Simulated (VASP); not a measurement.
# Bi2TeO4 (I4/mmm) in VASP: a series of runs

Runs on Bi2TeO4. Level: PBE. Tasks: relaxation of cell and atoms.

Program: VASP 6.6.1. These are calculated values, not measurements. Logs are shortened: lines on timing, memory, paths and dates and some standing lists are left out, and cuts for length are marked.

### Step 1. The cell of the first run

The structure is tetragonal, space group I4/mmm (No. 139). Conventional cell: a = 3.950 Å, b = 3.950 Å, c = 16.200 Å, α = 90.00°, β = 90.00°, γ = 90.00°. Within 3.2 Å of Bi (site symmetry 4mm) lie 8 O at 2.45 to 2.86 Å. Within 2.6 Å of Te (site symmetry 4/mmm) lie 2 O at 1.98 Å. Within 2.6 Å of O (site symmetry 4mm) lie 1 Te at 1.98 Å. Within 3.2 Å of O (site symmetry -4m2) lie 4 Bi at 2.45 Å and 8 O at 2.79 to 2.86 Å.

### Step 2. Relaxation of cell and atoms, PBE

The input, INCAR:

```
  PREC = Accurate
  ENCUT = 600
  EDIFF = 1E-6
  ISMEAR = 0
  SIGMA = 0.15
  LREAL = False
  LASPH = True
  NELM = 80
  ALGO = Normal
  ISIF = 3
  LWAVE = False
  LCHARG = False
  GGA = PE
  IBRION = 2
  NSW = 36
  EDIFFG = -0.08
```

The input, KPOINTS:

```
regular mesh
0
Gamma
  4 4 4
```

The input, POSCAR:

```
Bi2TeO4
1.0
   -1.9750000000      1.9750000000      8.1000000000
    1.9750000000     -1.9750000000      8.1000000000
    1.9750000000      1.9750000000     -8.1000000000
Bi Te O
2 1 4
Direct
    0.6600000000      0.6600000000      0.0000000000
    0.3400000000      0.3400000000      0.0000000000
    0.0000000000      0.0000000000      0.0000000000
    0.8780000000      0.8780000000      0.0000000000
    0.1220000000      0.1220000000      0.0000000000
    0.7500000000      0.2500000000      0.5000000000
    0.2500000000      0.7500000000      0.5000000000
```

Potentials or basis: VASP PAW PBE potentials, release 64 (Bi_d, Te, O).

The run is started by

```sh
> cat potpaw_PBE.64/Bi_d/POTCAR potpaw_PBE.64/Te/POTCAR potpaw_PBE.64/O/POTCAR > POTCAR
> mpirun -np 1 vasp_std > vasp.out
```

OUTCAR:

```text
PREC = Accurate
   ENCUT = 600
   EDIFF = 1E-6
   ISMEAR = 0
   LREAL = False
   LASPH = True
   NELM = 80
   ISIF = 3
   GGA = PE
   IBRION = 2
   NSW = 36
   EDIFFG = -0.08

 ion  position               nearest neighbor table
   1  0.660  0.660  0.000-   7 2.45   6 2.45   6 2.45   7 2.45   5 2.86   5 2.86   5 2.86   5 2.86

   2  0.340  0.340  0.000-   6 2.45   7 2.45   7 2.45   6 2.45   4 2.86   4 2.86   4 2.86   4 2.86

   3  0.000  0.000  0.000-   4 1.98   5 1.98
   4  0.878  0.878  0.000-   3 1.98   2 2.86   2 2.86   2 2.86   2 2.86
   5  0.122  0.122  0.000-   3 1.98   1 2.86   1 2.86   1 2.86   1 2.86
   6  0.750  0.250  0.500-   2 2.45   1 2.45   2 2.45   1 2.45
   7  0.250  0.750  0.500-   2 2.45   1 2.45   2 2.45   1 2.45

  LATTYP: Found a body centered tetragonal cell.
 ALAT       =     3.9500000000
 C/A-ratio  =     4.1012658228

  Lattice vectors:

 A1 = (  -1.9750000000,   1.9750000000,   8.1000000000)
 A2 = (   1.9750000000,  -1.9750000000,   8.1000000000)
 A3 = (   1.9750000000,   1.9750000000,  -8.1000000000)

Analysis of symmetry for initial positions (statically):
=====================================================================
 Subroutine PRICEL returns:
 Original cell was already a primitive cell.

 Routine SETGRP: Setting up the symmetry group for a
 body centered tetragonal supercell.

 Subroutine GETGRP returns: Found 16 space group operations
 (whereof 16 operations were pure point group operations)
 out of a pool of 16 trial point group operations.

The static configuration has the point symmetry D_4h.

Analysis of symmetry for dynamics (positions and initial velocities):
=====================================================================
 Subroutine PRICEL returns:
 Original cell was already a primitive cell.

 Routine SETGRP: Setting up the symmetry group for a
 body centered tetragonal supercell.

 Subroutine GETGRP returns: Found 16 space group operations
 (whereof 16 operations were pure point group operations)
 out of a pool of 16 trial point group operations.

The dynamic configuration has the point symmetry D_4h.

 Subroutine INISYM returns: Found 16 space group operations
 (whereof 16 operations are pure point group operations),
 and found     1 'primitive' translations

----------------------------------------------------------------------------------------

[... 92 lines left out ...]
   EDIFFG = -.8E-01   stopping-criterion for IOM
   NSW    =     36    number of steps for IOM
   IBRION =      2    ionic relax: 0-MD 1-quasi-New 2-CG
   NFREE  =      1    steps in history (QN), initial steepest desc. (CG)
   ISIF   =      3    stress and relaxation
   ISYM   =      2    0-nonsym 1-usesym 2-fastsym
   POTIM  = 0.5000    time-step for ionic-motion
   TEBEG  =    0.0;   TEEND  =   0.0 temperature during run
   PSTRESS=    0.0 pullay stress
   NELECT =      60.0000    total number of electrons
   NUPDOWN=      -1.0000    fix difference up-down
   EMIN   =  10.00;   EMAX   =-10.00  energy-range for DOS
   EFERMI =   0.00;   METHOD = LEGACY
   ISMEAR =     0;   SIGMA  =   0.15  broadening in eV -4-tet -1-fermi 0-gaus
   EFERMI_NEDOS =   21; number of points for ismear=-14 and -15
   IALGO  =     38    algorithm
   IMIX   =      4    mixing-type and parameters
     AMIX     =   0.40;   BMIX     =  1.00
     AMIX_MAG =   1.60;   BMIX_MAG =  1.00
  volume/ion in A,a.u.               =      18.05       121.84
  Fermi-wavevector in a.u.,A,eV,Ry     =   1.277121  2.413409 22.191633  1.631039
  Thomas-Fermi vector in A             =   2.409739
   LORBIT       =      0    0 simple, 1 ext, 2 COOP (PROOUT), +10 PAW based schemes
   GGA     = PE    functional components
   LHFCALC =     F    Hartree Fock is set to
   AEXX    =    0.0000 exact exchange contribution
   IVDW    =     0    specifies the selected vdW correction
   LEPSILON=     F    determine dielectric tensor
   LRPA    =     F    only Hartree local field effects (RPA)
 conjugate gradient relaxation of ions
 non-spin polarized calculation
 Gauss-broadening in eV      SIGMA  =   0.15
  energy-cutoff  :      600.00
  volume of cell :      126.38
 maximum number of plane-waves:      4232
 NGX is ok and might be reduce to    70
   NGX = 35   NGY = 35   NGZ = 35

--------------------------------------- Ionic step        1  -------------------------------------------

 number of electron      60.0000001 magnetization

 Free energy of the ion-electron system (eV)
  ---------------------------------------------------
  ext. energy  EPLUGINS =         0.00000000
  ---------------------------------------------------
  free energy    TOTEN  =       -35.61564868 eV

  energy without entropy =      -35.57411015  energy(sigma->0) =      -35.59487942

------------------------ aborting loop because EDIFF is reached ----------------------------------------

  FORCE on cell =-STRESS in cart. coord.  units (eV):
  Direction    XX          YY          ZZ          XY          YZ          ZX
  --------------------------------------------------------------------------------------
  -------------------------------------------------------------------------------------
  Total       -8.5685586     -8.5685586      0.0929208      0.0000000      0.0000000      0.0000000
  in kB     -108.6273399   -108.6273399      1.1779975      0.0000000      0.0000000      0.0000000
  external PRESSURE =     -72.0255608 kB  Pullay stress =       0.0000000 kB
[... 104 lines left out ...]
  FREE ENERGIE OF THE ION-ELECTRON SYSTEM (eV)
  ---------------------------------------------------
  free  energy   TOTEN  =       -36.8127620333 eV

  energy  without entropy=      -36.7769172030  energy(sigma->0) =      -36.79483962

[... ionic steps 4 to 9 ...]

--------------------------------------- Ionic step       10  -------------------------------------------

 number of electron      60.0000004 magnetization

------------------------ aborting loop because EDIFF is reached ----------------------------------------
[... 77 lines left out ...]
--------------------------------------- Ionic step       12  -------------------------------------------

 number of electron      60.0000001 magnetization

 Free energy of the ion-electron system (eV)
  ---------------------------------------------------
  ext. energy  EPLUGINS =         0.00000000
  ---------------------------------------------------
  free energy    TOTEN  =       -37.23323147 eV

  energy without entropy =      -37.19294404  energy(sigma->0) =      -37.21308775

 E-fermi :   6.0729     XC(G=0): -10.2547

 val. band max:        6.0030732128   @ k =   0.2500  -0.0000   0.0000
 cond. band min:       6.1040063148   @ k =  -0.2500   0.2500   0.0000
 fundamental gap:      0.1009331021
 Fermi energy:         6.0729128461

 k-point     1 :       0.0000    0.0000    0.0000
  band No.  band energies     occupation
      1     -16.8642      2.00000
      2     -16.6677      2.00000
      3     -16.6036      2.00000
      4     -16.6036      2.00000
      5     -16.5999      2.00000
      6     -16.5726      2.00000
[... 530 lines left out ...]
  FREE ENERGIE OF THE ION-ELECTRON SYSTEM (eV)
  ---------------------------------------------------
  free  energy   TOTEN  =       -37.2332314688 eV

  energy  without entropy=      -37.1929440405  energy(sigma->0) =      -37.21308775

 reached required accuracy - stopping structural energy minimisation
```

OSZICAR:

```text
N       E                     dE             d eps       ncg     rms          rms(c)
DAV:   1     0.749023017705E+03    0.74902E+03   -0.32243E+04   936   0.205E+03
[... 135 lines left out ...]
DAV:   1    -0.372383300009E+02   -0.11860E-01   -0.21496E+00  1072   0.816E+00    0.105E+00
DAV:   2    -0.372364289037E+02    0.19011E-02   -0.10057E-01  1432   0.247E+00    0.378E-01
DAV:   3    -0.372339548566E+02    0.24740E-02   -0.67506E-03  1356   0.728E-01    0.261E-01
DAV:   4    -0.372334034759E+02    0.55138E-03   -0.14820E-03  1404   0.286E-01    0.107E-01
DAV:   5    -0.372332501093E+02    0.15337E-03   -0.55468E-04  1464   0.197E-01    0.603E-02
DAV:   6    -0.372332296914E+02    0.20418E-04   -0.15668E-04  1220   0.771E-02    0.189E-02
DAV:   7    -0.372332313928E+02   -0.17014E-05   -0.34374E-05  1240   0.368E-02    0.110E-02
DAV:   8    -0.372332314688E+02   -0.75994E-07   -0.45331E-06   876   0.199E-02
  12 F= -.37233231E+02 E0= -.37213088E+02  d E =-.322565E-02
```

CONTCAR:

```text
Bi2TeO4
   1.00000000000000
    -1.8459222991065134    1.8459222991065134    8.9401894177801609
     1.8459222991065134   -1.8459222991065134    8.9401894177801609
     1.8459222991065134    1.8459222991065134   -8.9401894177801609
  Bi              Te              O
     2     1     4
Direct
     0.6746172448114899    0.6746172448114899    1.0000000000000000
     0.3253827551885100    0.3253827551885100    0.0000000000000000
     0.0000000000000000    0.0000000000000000    0.0000000000000000
     0.8842326188222426    0.8842326188222426    0.0000000000000000
     0.1157673811777574    0.1157673811777574    0.0000000000000000
     0.7500000000000000    0.2500000000000000    0.5000000000000000
     0.2500000000000000    0.7500000000000000    0.5000000000000000

  0.00000000E+00  0.00000000E+00  0.00000000E+00
  0.00000000E+00  0.00000000E+00  0.00000000E+00
  0.00000000E+00  0.00000000E+00  0.00000000E+00
  0.00000000E+00  0.00000000E+00  0.00000000E+00
  0.00000000E+00  0.00000000E+00  0.00000000E+00
  0.00000000E+00  0.00000000E+00  0.00000000E+00
  0.00000000E+00  0.00000000E+00  0.00000000E+00
```

Run time: 21 min. Hardware: 1 thread of Intel Xeon 6975P-C (Granite Rapids), shared host; peak memory 0.82 GiB.

What came out:

```
Free energy                           : -37.2332 eV
Relaxed volume                        : 17.41 Å³/atom
Relaxed cell                          : a = 9.314 Å, b = 9.314 Å, c = 9.314 Å, α = 157.14°, β = 157.14°, γ = 32.56°
Space group after relaxing (to 0.1 Å) : I4/mmm (No. 139)
Energy gained by relaxing             : 231.1 meV/atom
Ionic steps                           : 12
Pressure after relaxing               : 0.0 GPa
Largest force after relaxing          : 0.016 eV/Å
Band gap on the k mesh                : zero (bands 30 and 31 overlap by 2.15 eV)
```

Forces in eV/Å, atoms in the order of the input:
```
Bi   0.000  0.000 -0.016
Bi   0.000  0.000  0.016
Te   0.000  0.000  0.000
O    0.000  0.000  0.007
O    0.000  0.000 -0.007
O    0.000  0.000  0.000
O    0.000  0.000  0.000
```

Step by step:
| step | energy change (eV) | largest force (eV/Å) | pressure (GPa) | volume (Å³) |
| --- | --- | --- | --- | --- |
| 1 | 0.0000 | 3.6805 | -7.20 | 126.38 |
| 2 | -1.1743 | 0.2764 | 7.33 | 111.97 |
| 3 | -1.1971 | 0.3220 | 5.02 | 113.46 |
| 4 | -1.4153 | 1.3370 | 0.38 | 118.61 |
| 5 | -1.4169 | 1.2526 | 0.69 | 118.17 |
| 6 | -1.5377 | 0.7821 | -0.25 | 120.74 |
| 7 | -1.5923 | 0.2399 | -1.02 | 123.55 |
| 8 | -1.5937 | 0.2147 | -1.14 | 124.08 |
| 9 | -1.6141 | 0.2459 | 0.37 | 121.93 |
| 10 | -1.6144 | 0.2489 | 0.55 | 121.67 |
| 11 | -1.6108 | 0.3180 | -0.75 | 122.11 |
| 12 | -1.6176 | 0.0156 | 0.01 | 121.85 |

Final structure:
```
Bi Te O
1.0
    -1.84592    1.84592    8.94019
     1.84592   -1.84592    8.94019
     1.84592    1.84592   -8.94019
Bi Te O
2 1 4
Direct
  0.67462 0.67462 0.00000
  0.32538 0.32538 0.00000
  0.00000 0.00000 0.00000
  0.88423 0.88423 0.00000
  0.11577 0.11577 0.00000
  0.75000 0.25000 0.50000
  0.25000 0.75000 0.50000
```

Levels at points of the mesh, in eV from the Fermi level:
```csv
k point,band 28,band 29,band 30,band 31,band 32,band 33
"(0.00, 0.00, 0.00)",-1.86,-1.14,1.23,1.23,1.97,1.99
"(0.50, 0.00, 0.00)",-1.04,-0.88,-0.44,1.84,2.69,3.42
"(0.50, 0.50, 0.00)",-1.20,-1.20,-0.83,-0.69,3.22,3.60
"(0.50, 0.50, 0.50)",-1.82,-1.33,1.32,1.32,2.00,2.66
```

Caveat: the k points lie up to 0.43 Å⁻¹ apart in the final cell, too coarse for converged energies and pressures of a metal; spin-orbit coupling is left out, which moves the levels of the heavy elements.

(Continued in part 2 of 2.)

The gap in the log of VASP goes by the Fermi energy; the results here count the filled bands.